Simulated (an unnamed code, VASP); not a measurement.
**Two plane-wave programs on InP**

The input INCAR:

```
SYSTEM = InP
PREC     = Accurate       ! precision mode
ENCUT    = 520            ! plane-wave cutoff, eV
EDIFF    = 1E-7           ! SCF threshold, eV
ISMEAR   = 0              ! smearing method
SIGMA    = 0.15           ! smearing width, eV
LREAL    = .False.        ! projectors in reciprocal space
LASPH    = .True.         ! aspherical terms in the spheres
NELM     = 60             ! most SCF steps
ALGO     = Normal         ! electronic algorithm
ISIF     = 2              ! what is computed and relaxed
LWAVE    = .False.        ! write WAVECAR
LCHARG   = .True.         ! write CHGCAR
GGA      = PS             ! functional
LELF     = .True.         ! ELF
LVHAR    = .True.       
NBANDS   = 16             ! bands
```

The input KPOINTS:

```
regular mesh
0
Gamma
  16 16 16
  0 0 0
```

The input POSCAR:

```
InP
1.0
    0.0000000000      2.5436438865      3.5967124555
    2.5436438865      0.0000000000      3.5967124555
    2.5436438865      2.5436438865      0.0000000000
In P
1 1
Direct
    0.0000000000      0.0000000000      0.0000000000
    0.5000000000      0.5000000000      0.5000000000
```

Input for the unnamed code:

```yaml
crystal:
  lattice:
    - [0.0, 2.5436438865, 3.5967124555]
    - [2.5436438865, 0.0, 3.5967124555]
    - [2.5436438865, 2.5436438865, 0.0]
  atoms:
    - { symbol: In, position: [0.0, 0.0, 0.0] }
    - { symbol: P, position: [0.5, 0.5, 0.5] }
basis:
  ecutwfc: 420
kpoints:
  mp_grid: { grid: [16, 16, 16] }
hamiltonian:
  xc: pbesol
scf:
  occupations: { method: gaussian, width: 0.15 }
output:
  forces: true
  stress: true
  eigenvalues: true
```

Alike in both runs: task single point; functional PBEsol; k mesh 16 × 16 × 16; occupations gaussian, width 0.15 eV; no spin polarisation.

|  | VASP | unnamed code |
| --- | --- | --- |
| version | VASP 6.6.1 | unnamed code |
| potentials or method | VASP PAW PBE potentials, release 64 (In_d, P) | scalar-relativistic, plane waves, PAW |
| plane-wave cutoff (eV) | 520 | 420 |
| valence electrons in the cell | 18 | 18 |

The unnamed code gave:

```
gap on the k mesh at the Fermi level (eV)                     : none
pressure (GPa)                                                : 3.2
traceless stress, the component that is largest in VASP (GPa) : -9.61
```

Task: Which values does VASP return?

Result: gap on the k mesh at the Fermi level (eV): none; pressure (GPa): 3.1; traceless stress, the component that is largest in VASP (GPa): -9.63.

VASP's potentials were made for PBE, not for PBEsol. A gap of «none» marks a metal or a gap that the smearing closes. The functional is the same, so the differences come from potentials, cutoffs and numerics.

How long it took:

- unnamed code: 29 s of wall time on 1 thread of an Intel Xeon at 2.5 GHz (Skylake/Cascade Lake), started by `dft run input.yaml --threads 1 --pin off --max-ram 2560MiB --backend cpu --events-out ev --progress --plain --runs-dir out`.

Each time is that of a single run on a host shared with other jobs, which can slow it. A time includes anything else that the run computed. The unnamed code was a development build.
